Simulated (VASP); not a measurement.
A run of VASP 6.6.1 is set up as follows.

File INCAR:

```
SYSTEM = FePtRh
  PREC = Accurate
  ENCUT = 600
  EDIFF = 1E-7
  ISMEAR = 0
  SIGMA = 0.0112
  LREAL = .False.
  LASPH = .True.
  NELM = 60
  ALGO = Normal
  ISIF = 3
  LWAVE = .False.
  LCHARG = .False.
  IBRION = 2
  NSW = 60
  EDIFFG = -0.01
```

KPOINTS

```
regular mesh
0
Gamma
  5 5 3
  0 0 0
```

Contents of POSCAR:

```
FePtRh
1.0
    3.4362580000      0.0000000000      0.0000000000
    0.0000000000      3.4362580000      0.0000000000
    0.0000000000      0.0000000000      5.9385090000
Pt Rh Fe
2 2 2
Direct
    0.0000000000      0.0000000000      0.0000000000
    0.5000000000      0.5000000000      0.0000000000
    0.0000000000      0.5000000000      0.7500000000
    0.5000000000      0.0000000000      0.2500000000
    0.0000000000      0.5000000000      0.3570000000
    0.5000000000      0.0000000000      0.6430000000
```

Potentials or basis: VASP PAW LDA potentials, release 64 (Pt, Rh_pv, Fe).

Command:

```sh
$ cat potpaw_LDA.64/Pt/POTCAR potpaw_LDA.64/Rh_pv/POTCAR potpaw_LDA.64/Fe/POTCAR > POTCAR
$ mpirun -np 1 vasp_std > vasp.out
```

(1) Predict the relaxed volume.

(2) What does it give for the band gap on the k mesh?

(3) Estimate the space group after relaxing (to 0.1 Å).

(4) What does it give for the relaxed cell?

Answers

(1) 13.44 Å³/atom.

(2) zero (bands 33 and 34 overlap by 0.87 eV).

(3) P4/nmm (No. 129).

(4) a = 3.670 Å, b = 3.670 Å, c = 5.990 Å, α = 90.00°, β = 90.00°, γ = 90.00°.

Caveat: the k points lie up to 0.35 Å⁻¹ apart in the final cell, too coarse for converged energies and pressures of a metal; the volume moved by over 15 % at a fixed basis, so the end points are rough; spin-orbit coupling is left out, which moves the levels of the heavy elements; the run has no spin polarisation.

Time and hardware: the LDA cell relaxation behind this (6 atoms in its input) took 32 min on one MPI rank of Intel Xeon 8259CL. The host was shared with other jobs.
